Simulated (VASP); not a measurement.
A run of VASP 6.6.1 is set up as follows.

File INCAR:

```
ALGO     = Normal         # electronic algorithm
DIPOL    = 0.5 0.5 0.288
EDIFF    = 1E-6           # SCF threshold, eV
ENCUT    = 400            # plane-wave cutoff, eV
GGA      = PE             # functional
GGA_COMPAT= False        
IDIPOL   = 3            
ISIF     = 2              # what is computed and relaxed
ISMEAR   = 0              # smearing method
IVDW     = 12             # dispersion correction
LASPH    = True           # aspherical terms in the spheres
LCHARG   = True           # write CHGCAR
LDIPOL   = True         
LELF     = True           # ELF
LREAL    = False          # projectors in reciprocal space
LVACPOTAV= True         
LVHAR    = True         
LWAVE    = False          # write WAVECAR
NBANDS   = 18             # bands
NELM     = 120            # most SCF steps
NELMDL   = -8           
PREC     = Accurate       # precision mode
SIGMA    = 0.05           # smearing width, eV
```

The input KPOINTS:

```
k-points
0
Gamma
  6 6 1
```

File POSCAR:

```
GaSbH2
1.0
    4.3491655207      0.0000000000      0.0000000000
   -2.1745827604      3.7664878262      0.0000000000
    0.0000000000      0.0000000000     18.7051453226
Ga Sb H
1 1 2
Direct
    0.3333333333      0.6666666667      0.2515428371
    0.6666666667      0.3333333333      0.2138449037
    0.1208021958      0.5604015796      0.3440307579
   -0.1208021958      0.4395984204      0.3440307579
```

Potentials or basis: VASP PAW PBE potentials, release 64 (Ga_d, Sb, H).

Command:

```bash
$ cat potpaw_PBE.64/Ga_d/POTCAR potpaw_PBE.64/Sb/POTCAR potpaw_PBE.64/H/POTCAR > POTCAR
$ mpirun -np 1 vasp_std > vasp.out
```

**Question.** What does it give for the band gap on the k mesh?

**Answer.** 0.39 eV (least direct gap 0.46 eV).

**Question.** Estimate the dispersion energy per atom.

**Answer.** -0.100 eV.

Forces on the atoms (eV/Å):
```
Ga   0.412  0.238 -0.483
Sb  -0.711 -0.411 -0.962
H   -1.714 -0.990  1.201
H    2.014  1.163  0.244
```

Caveat: spin-orbit coupling is left out, which moves the levels of the heavy elements.

Run time: the PBE+D3(BJ) single point behind this (4 atoms in its input) took 93 s (wall time) on one MPI rank of Intel Xeon 8481C. The host was shared, so the time is rough.
